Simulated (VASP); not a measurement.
# Sn2O (Pn-3m) in VASP: further runs

Runs on Sn2O. Level: PBE. Tasks: single point, relaxation of cell and atoms.

Program: VASP 6.6.1. These are calculated values, not measurements. Logs are shortened: lines on timing, memory, paths and dates and some standing lists are left out, and cuts for length are marked.

**1. The cell of the first run**

It takes space group Pn-3m (No. 224, cubic). The conventional cell has a = 5.204 Å, b = 5.204 Å, c = 5.204 Å, α = 90.00°, β = 90.00°, γ = 90.00°. Within 3.0 Å of Sn (site symmetry -3m) lie 2 O at 2.25 Å. O (site symmetry -43m) has 4 Sn at 2.25 Å within 3.0 Å.

**2. Single point, PBE**

File INCAR:

```
SYSTEM = Sn2O
  PREC = Accurate
  ENCUT = 520
  EDIFF = 1E-6
  ISMEAR = 0
  SIGMA = 0.1
  LREAL = .FALSE.
  LASPH = .TRUE.
  NELM = 100
  ALGO = Normal
  ISIF = 2
  LWAVE = .FALSE.
  LCHARG = .TRUE.
  GGA = PE
  LELF = .TRUE.
  LVHAR = .TRUE.
  NBANDS = 43
```

File KPOINTS:

```
regular mesh
0
G
  8 8 8
  0 0 0
```

File POSCAR:

```
Sn2O
1.0
    5.2038908514      0.0000000000      0.0000000000
    0.0000000000      5.2038908514      0.0000000000
    0.0000000000      0.0000000000      5.2038908514
Sn O
4 2
Direct
    0.2500000000      0.2500000000      0.2500000000
    0.7500000000      0.7500000000      0.2500000000
    0.2500000000      0.7500000000      0.7500000000
    0.7500000000      0.2500000000      0.7500000000
    0.0000000000      0.0000000000      0.0000000000
    0.5000000000      0.5000000000      0.5000000000
```

Potentials or basis: VASP PAW PBE potentials, release 64 (Sn_d, O).

Command:

```sh
$ cat potpaw_PBE.64/Sn_d/POTCAR potpaw_PBE.64/O/POTCAR > POTCAR
$ mpirun -np 1 vasp_std > vasp.out
```

OUTCAR:

```text
SYSTEM = Sn2O
   PREC = Accurate
   ENCUT = 520
   EDIFF = 1E-6
   ISMEAR = 0
   LREAL = .FALSE.
   LASPH = .TRUE.
   NELM = 100
   ISIF = 2
   GGA = PE

 ion  position               nearest neighbor table
   1  0.250  0.250  0.250-   5 2.25   6 2.25   4 3.68   2 3.68   3 3.68   3 3.68   4 3.68   2 3.68
                             3 3.68   3 3.68   2 3.68   4 3.68   4 3.68   2 3.68
   2  0.750  0.750  0.250-   5 2.25   6 2.25   4 3.68   1 3.68   3 3.68   3 3.68   4 3.68   1 3.68
                             4 3.68   4 3.68   1 3.68   3 3.68   3 3.68   1 3.68
   3  0.250  0.750  0.750-   5 2.25   6 2.25   4 3.68   1 3.68   2 3.68   1 3.68   2 3.68   1 3.68
                             4 3.68   1 3.68   2 3.68   4 3.68   2 3.68   4 3.68
   4  0.750  0.250  0.750-   5 2.25   6 2.25   3 3.68   1 3.68   2 3.68   1 3.68   2 3.68   2 3.68
                             3 3.68   2 3.68   1 3.68   3 3.68   1 3.68   3 3.68
   5  0.000  0.000  0.000-   1 2.25   2 2.25   3 2.25   4 2.25
   6  0.500  0.500  0.500-   1 2.25   2 2.25   3 2.25   4 2.25

  LATTYP: Found a simple cubic cell.
 ALAT       =     5.2038908514

  Lattice vectors:

 A1 = (   5.2038908514,   0.0000000000,   0.0000000000)
 A2 = (   0.0000000000,   5.2038908514,   0.0000000000)
 A3 = (   0.0000000000,   0.0000000000,   5.2038908514)

Analysis of symmetry for initial positions (statically):
=====================================================================
 Subroutine PRICEL returns:
 Original cell was already a primitive cell.

 Routine SETGRP: Setting up the symmetry group for a
 simple cubic supercell.

 Subroutine GETGRP returns: Found 48 space group operations
 (whereof 24 operations were pure point group operations)
 out of a pool of 48 trial point group operations.

The static configuration has the point symmetry T_d .
 The point group associated with its full space group is O_h .

Analysis of symmetry for dynamics (positions and initial velocities):
=====================================================================
 Subroutine PRICEL returns:
 Original cell was already a primitive cell.

 Routine SETGRP: Setting up the symmetry group for a
 simple cubic supercell.

 Subroutine GETGRP returns: Found 48 space group operations
 (whereof 24 operations were pure point group operations)
 out of a pool of 48 trial point group operations.

The dynamic configuration has the point symmetry T_d .
 The point group associated with its full space group is O_h .

 Subroutine INISYM returns: Found 48 space group operations
 (whereof 24 operations are pure point group operations),
 and found     1 'primitive' translations

----------------------------------------------------------------------------------------

                                     Primitive cell

  volume of cell :     140.9239

  direct lattice vectors                    reciprocal lattice vectors
     5.203890851  0.000000000  0.000000000     0.192163907  0.000000000  0.000000000
     0.000000000  5.203890851  0.000000000     0.000000000  0.192163907  0.000000000
     0.000000000  0.000000000  5.203890851     0.000000000  0.000000000  0.192163907

  length of vectors
     5.203890851  5.203890851  5.203890851     0.192163907  0.192163907  0.192163907

  position of ions in fractional coordinates (direct lattice)
     0.250000000  0.250000000  0.250000000
     0.750000000  0.750000000  0.250000000
     0.250000000  0.750000000  0.750000000
     0.750000000  0.250000000  0.750000000
     0.000000000  0.000000000  0.000000000
     0.500000000  0.500000000  0.500000000

  ion indices of the primitive-cell ions
   primitive index   ion index
                 1           1
                 2           2
                 3           3
                 4           4
                 5           5
                 6           6

----------------------------------------------------------------------------------------

 KPOINTS: regular mesh

Automatic generation of k-mesh.
 Grid dimensions read from file:
 generate k-points for:    8    8    8

 Generating k-lattice:

  Cartesian coordinates                     Fractional coordinates (reciprocal lattice)
     0.024020488  0.000000000  0.000000000     0.125000000  0.000000000  0.000000000
     0.000000000  0.024020488  0.000000000     0.000000000  0.125000000  0.000000000
     0.000000000  0.000000000  0.024020488     0.000000000  0.000000000  0.125000000

  Length of vectors
     0.024020488  0.024020488  0.024020488

  Shift w.r.t. Gamma in fractional coordinates (k-lattice)
     0.000000000  0.000000000  0.000000000

 Subroutine IBZKPT returns following result:
 ===========================================

 Found     35 irreducible k-points:

 Following reciprocal coordinates:
            Coordinates               Weight
  0.000000  0.000000  0.000000      1.000000
  0.125000  0.000000  0.000000      6.000000
  0.250000  0.000000  0.000000      6.000000
  0.375000  0.000000  0.000000      6.000000
  0.500000  0.000000  0.000000      3.000000
  0.125000  0.125000  0.000000     12.000000
[... 16 lines left out ...]
  0.375000  0.375000  0.125000     24.000000
  0.500000  0.375000  0.125000     24.000000
 [... further k-points ...]
   k-points           NKPTS =     35   k-points in BZ     NKDIM =     35   number of bands    NBANDS=     43
   number of dos      NEDOS =    301   number of ions     NIONS =      6
   total plane-waves  NPLWV =  64000
   dimension x,y,z NGX =    40 NGY =   40 NGZ =   40
   dimension x,y,z NGXF=    80 NGYF=   80 NGZF=   80
   ions per type =               4   2
   NGX,Y,Z   is equivalent  to a cutoff of  12.78, 12.78, 12.78 a.u.
   NGXF,Y,Z  is equivalent  to a cutoff of  25.56, 25.56, 25.56 a.u.
 SYSTEM =  Sn2O
   PREC   = accura    normal or accurate (medium, high low for compatibility)
   ISTART =      0    job   : 0-new  1-cont  2-samecut
   ICHARG =      2    charge: 1-file 2-atom 10-const
   ISPIN  =      1    spin polarized calculation?
   LNONCOLLINEAR =      F non collinear calculations
   LSORBIT =      F    spin-orbit coupling
   LASPH  =      T    aspherical Exc in radial PAW
   ENCUT  =  520.0 eV  38.22 Ry    6.18 a.u.   9.68  9.68  9.68*2*pi/ulx,y,z
   NELM   =    100;   NELMIN=  2; NELMDL= -5     # of ELM steps
   EDIFF  = 0.1E-05   stopping-criterion for ELM
   LREAL  =      F    real-space projection
   EDIFFG = 0.1E-04   stopping-criterion for IOM
   NSW    =      0    number of steps for IOM
   IBRION =     -1    ionic relax: 0-MD 1-quasi-New 2-CG
   NFREE  =      0    steps in history (QN), initial steepest desc. (CG)
   ISIF   =      2    stress and relaxation
   ISYM   =      2    0-nonsym 1-usesym 2-fastsym
   POTIM  = 0.5000    time-step for ionic-motion
   TEBEG  =    0.0;   TEEND  =   0.0 temperature during run
   PSTRESS=    0.0 pullay stress
   NELECT =      68.0000    total number of electrons
   NUPDOWN=      -1.0000    fix difference up-down
   EMIN   =  10.00;   EMAX   =-10.00  energy-range for DOS
   EFERMI =   0.00;   METHOD = LEGACY
   ISMEAR =     0;   SIGMA  =   0.10  broadening in eV -4-tet -1-fermi 0-gaus
   EFERMI_NEDOS =   21; number of points for ismear=-14 and -15
   IALGO  =     38    algorithm
   IMIX   =      4    mixing-type and parameters
     AMIX     =   0.40;   BMIX     =  1.00
     AMIX_MAG =   1.60;   BMIX_MAG =  1.00
  volume/ion in A,a.u.               =      23.49       158.50
  Fermi-wavevector in a.u.,A,eV,Ry     =   1.284053  2.426508 22.433179  1.648792
  Thomas-Fermi vector in A             =   2.416270
   LORBIT       =      0    0 simple, 1 ext, 2 COOP (PROOUT), +10 PAW based schemes
   GGA     = PE    functional components
   LHFCALC =     F    Hartree Fock is set to
   AEXX    =    0.0000 exact exchange contribution
   IVDW    =     0    specifies the selected vdW correction
   LEPSILON=     F    determine dielectric tensor
   LRPA    =     F    only Hartree local field effects (RPA)
 non-spin polarized calculation
 Gauss-broadening in eV      SIGMA  =   0.10
  energy-cutoff  :      520.00
  volume of cell :      140.92
 maximum number of plane-waves:      3840
 NGX is ok and might be reduce to    40
   NGX = 19   NGY = 19   NGZ = 19

 number of electron      67.9999939 magnetization

 Free energy of the ion-electron system (eV)
  ---------------------------------------------------
  ext. energy  EPLUGINS =         0.00000000
  ---------------------------------------------------
  free energy    TOTEN  =       -28.11817074 eV

  energy without entropy =      -28.10881674  energy(sigma->0) =      -28.11349374

 E-fermi :   5.7111     XC(G=0):  -9.7475

 val. band max:        5.6943856122   @ k =   0.3750   0.3750   0.3750
 cond. band min:       5.7254447131   @ k =   0.5000   0.5000   0.2500
 fundamental gap:      0.0310591010
 Fermi energy:         5.7110563942

 k-point     1 :       0.0000    0.0000    0.0000
  band No.  band energies     occupation
      1     -15.7726      2.00000
      2     -15.3669      2.00000
      3     -15.3669      2.00000
      4     -15.3391      2.00000
      5     -15.3391      2.00000
      6     -15.3391      2.00000
[... 35 lines left out ...]
     42      11.2790      0.00000
     43      11.2792      0.00000

 k-point     2 :       0.1250    0.0000    0.0000
  band No.  band energies     occupation
      1     -15.7561      2.00000
      2     -15.3650      2.00000
      3     -15.3631      2.00000
      4     -15.3417      2.00000
      5     -15.3368      2.00000
      6     -15.3368      2.00000
[... 35 lines left out ...]
     42      11.4087      0.00000
     43      11.5473      0.00000

 k-point     3 :       0.2500    0.0000    0.0000
  band No.  band energies     occupation
      1     -15.7081      2.00000
      2     -15.3681      2.00000
      3     -15.3595      2.00000
      4     -15.3521      2.00000
      5     -15.3306      2.00000
      6     -15.3306      2.00000
[... 919 lines left out ...]
      6     -15.3222      2.00000
[... 35 lines left out ...]
     42      11.5278      0.00000
     43      12.8164      0.00000

 k-point    24 :       0.5000    0.3750    0.1250
  band No.  band energies     occupation
      1     -15.6145      2.00000
      2     -15.4488      2.00000
      3     -15.3359      2.00000
      4     -15.3344      2.00000
      5     -15.3259      2.00000
      6     -15.3250      2.00000
[... 35 lines left out ...]
     42      11.5108      0.00000
     43      13.0066      0.00000

 [... further k-points ...]
[... 5 lines left out ...]
  --------------------------------------------------------------------------------------
  -------------------------------------------------------------------------------------
  Total        0.0456969      0.0456969      0.0456969      0.0000000     -0.0000000      0.0000000
  in kB        0.5195330      0.5195330      0.5195330      0.0000000     -0.0000000      0.0000000
  external PRESSURE =       0.5195330 kB  Pullay stress =       0.0000000 kB

 VOLUME and BASIS-vectors are now :
 -----------------------------------------------------------------------------
  energy-cutoff  :      520.00
  volume of cell :      140.92
      direct lattice vectors                 reciprocal lattice vectors
     5.203890851  0.000000000  0.000000000     0.192163907  0.000000000  0.000000000
     0.000000000  5.203890851  0.000000000     0.000000000  0.192163907  0.000000000
     0.000000000  0.000000000  5.203890851     0.000000000  0.000000000  0.192163907

 POSITION                                       TOTAL-FORCE (eV/Angst)
 -----------------------------------------------------------------------------------
      1.30097      1.30097      1.30097         0.000000      0.000000      0.000000
      3.90292      3.90292      1.30097         0.000000     -0.000000     -0.000000
      1.30097      3.90292      3.90292        -0.000000     -0.000000      0.000000
      3.90292      1.30097      3.90292        -0.000000      0.000000     -0.000000
      0.00000      0.00000      0.00000        -0.000000      0.000000     -0.000000
      2.60195      2.60195      2.60195        -0.000000      0.000000     -0.000000
 -----------------------------------------------------------------------------------
    total drift:                                0.000000      0.000000     -0.000000

  FREE ENERGIE OF THE ION-ELECTRON SYSTEM (eV)
  ---------------------------------------------------
  free  energy   TOTEN  =       -28.1181707394 eV

  energy  without entropy=      -28.1088167400  energy(sigma->0) =      -28.11349374
```

Run time: 82 s. Hardware: 1 thread of Intel Xeon 6975P-C (Granite Rapids), shared host; peak memory 0.32 GiB.

Results:

| Item | Value |
| --- | --- |
| Free energy | -28.1182 eV |
| Pressure | 0.1 GPa |
| Band gap on the k mesh | zero (band 34 reaches 5.83 eV, above the bottom of band 35 at 4.63 eV) |

Caveat: spin-orbit coupling is left out, which moves the levels of the heavy elements.

**3. Single point, PBE**

File INCAR:

```
SYSTEM = Sn2O
  PREC = Accurate
  ENCUT = 520
  EDIFF = 1E-6
  ISMEAR = -1
  SIGMA = 0.15
  LREAL = .FALSE.
  LASPH = .TRUE.
  NELM = 60
  ALGO = Normal
  ISIF = 2
  LWAVE = .FALSE.
  LCHARG = .FALSE.
  GGA = PE
  NBANDS = 43
```

File KPOINTS:

```
Automatic mesh
0
G
  8 8 8
  0 0 0
```

Changes to POSCAR since step 2:

```diff
@@ -2,5 +2,5 @@
 1.0
-    5.2038908514      0.0000000000      0.0000000000
-    0.0000000000      5.2038908514      0.0000000000
-    0.0000000000      0.0000000000      5.2038908514
+    5.2053230821      0.0000000000      0.0000000000
+    0.0000000000      5.2053230821      0.0000000000
+    0.0000000000      0.0000000000      5.2053230821
 Sn O
```

Potentials or basis: VASP PAW PBE potentials, release 64 (Sn_d, O).

Command:

```sh
$ cat potpaw_PBE.64/Sn_d/POTCAR potpaw_PBE.64/O/POTCAR > POTCAR
$ mpirun -np 1 vasp_std > vasp.out
```

Run time: 90 s. Hardware: 1 thread of Intel Xeon 6975P-C (Granite Rapids), shared host; peak memory 0.32 GiB.

The run converged. Its results:

```
Free energy            : -28.1829 eV
Pressure               : 0.1 GPa
Band gap on the k mesh : zero (band 34 reaches 5.82 eV, above the bottom of band 35 at 4.62 eV)
```

Levels at points of the mesh, in eV from the Fermi level:
```tsv
k point	band 30	band 31	band 32	band 33	band 34	band 35	band 36	band 37	band 38	band 39
(0.00, 0.00, 0.00)	-2.37	-2.37	-0.30	-0.30	-0.30	2.04	2.04	2.04	2.81	5.43
(0.50, 0.00, 0.00)	-2.79	-0.90	-0.90	-0.81	-0.81	1.31	1.31	1.72	1.72	4.47
(0.50, 0.50, 0.00)	-3.59	-1.08	-1.08	-0.39	-0.39	1.73	1.73	1.74	1.74	4.45
(0.50, 0.50, 0.50)	-1.13	-1.13	-1.13	-1.13	-1.13	-1.13	1.37	4.61	4.61	4.70
```

Caveat: spin-orbit coupling is left out, which moves the levels of the heavy elements.

(Part 1 of 2 ends here.)
